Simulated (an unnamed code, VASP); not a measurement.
# LiNbO3 in VASP and in the unnamed code

INCAR

```
SYSTEM = LiNbO3
  ALGO = Normal
  EDIFF = 1E-6
  ENCUT = 520
  GGA = PE
  ISIF = 2
  ISMEAR = 0
  LASPH = .TRUE.
  LCHARG = .FALSE.
  LREAL = .FALSE.
  LWAVE = .FALSE.
  NBANDS = 45
  NELM = 60
  PREC = Accurate
  SIGMA = 0.05
```

Contents of KPOINTS:

```
k-points
0
G
  6 6 6
  0 0 0
```

The input POSCAR:

```
LiNbO3
1.0
    2.5939887167      1.4976400839      4.9002176185
   -2.5939887167      1.4976400839      4.9002176185
    0.0000000000     -2.9952801678      4.9002176185
Li Nb O
2 2 6
Direct
    0.2815913687      0.2815913687      0.2815913687
    0.7815913687      0.7815913687      0.7815913687
    0.0004900497      0.0004900497      0.0004900497
    0.5004900497      0.5004900497      0.5004900497
    0.1104619503      0.3580262714      0.7211003599
    0.7211003599      0.1104619503      0.3580262714
    0.3580262714      0.7211003599      0.1104619503
    0.2211003599      0.8580262714      0.6104619503
    0.8580262714      0.6104619503      0.2211003599
    0.6104619503      0.2211003599      0.8580262714
```

Input for the unnamed code:

```yaml
crystal:
  lattice:
    - [2.5939887167, 1.4976400839, 4.9002176185]
    - [-2.5939887167, 1.4976400839, 4.9002176185]
    - [0.0, -2.9952801678, 4.9002176185]
  atoms:
    - { symbol: Li, position: [0.2815913687, 0.2815913687, 0.2815913687] }
    - { symbol: Li, position: [0.7815913687, 0.7815913687, 0.7815913687] }
    - { symbol: Nb, position: [0.0004900497, 0.0004900497, 0.0004900497] }
    - { symbol: Nb, position: [0.5004900497, 0.5004900497, 0.5004900497] }
    - { symbol: O, position: [0.1104619503, 0.3580262714, 0.7211003599] }
    - { symbol: O, position: [0.7211003599, 0.1104619503, 0.3580262714] }
    - { symbol: O, position: [0.3580262714, 0.7211003599, 0.1104619503] }
    - { symbol: O, position: [0.2211003599, 0.8580262714, 0.6104619503] }
    - { symbol: O, position: [0.8580262714, 0.6104619503, 0.2211003599] }
    - { symbol: O, position: [0.6104619503, 0.2211003599, 0.8580262714] }
basis:
  ecutwfc: 520.0
kpoints:
  mp_grid: { grid: [6, 6, 6] }
hamiltonian:
  xc: pbe
  pseudopotentials: { kind: paw, paw: { folder: soft_1 } }
scf:
  occupations: { method: gaussian, width: 0.05 }
output:
  forces: true
  stress: true
  eigenvalues: true
```

Alike in both runs: task single point; functional PBE; k mesh 6 × 6 × 6; occupations gaussian, width 0.05 eV; no spin polarisation.

|  | VASP | unnamed code |
| --- | --- | --- |
| version | VASP 6.6.1 | unnamed code |
| potentials or method | VASP PAW PBE potentials, release 64 (Li_sv, Nb_sv, O) | scalar-relativistic, plane waves, PAW |
| plane-wave cutoff (eV) | 520 | 520 |
| valence electrons in the cell | 68 | 68 |

```csv
,VASP,unnamed code,unnamed code less VASP
gap on the k mesh at the Fermi level (eV),3.33,3.35,+0.012
least direct gap on the mesh (eV),3.34,3.36,+0.012
rms of the force components (eV/Å),0.248,0.253,+0.0052
```

Atom by atom the forces differ by 0.009 eV/Å (rms over components).

Noted on VASP's run: the cutoff is under 1.25 times that of the potentials, so the pressure is a little rough.

How long it took:

|  | VASP | unnamed code |
| --- | --- | --- |
| wall time | not given | 5.2 s |
| run on | 1 core | 4 threads |
| processor | Intel Xeon 8259CL | Arm Neoverse V1 |
| launch command | `mpirun -np 1 vasp_std > vasp.out` | `dft run input.yaml --threads 4 --pin off --max-ram 8192MiB --backend cpu --events-out ev --progress --plain --runs-dir out` |

Each run was timed once on a shared host, so it is rough. A time includes anything else that the run computed. The unnamed code was a development build.
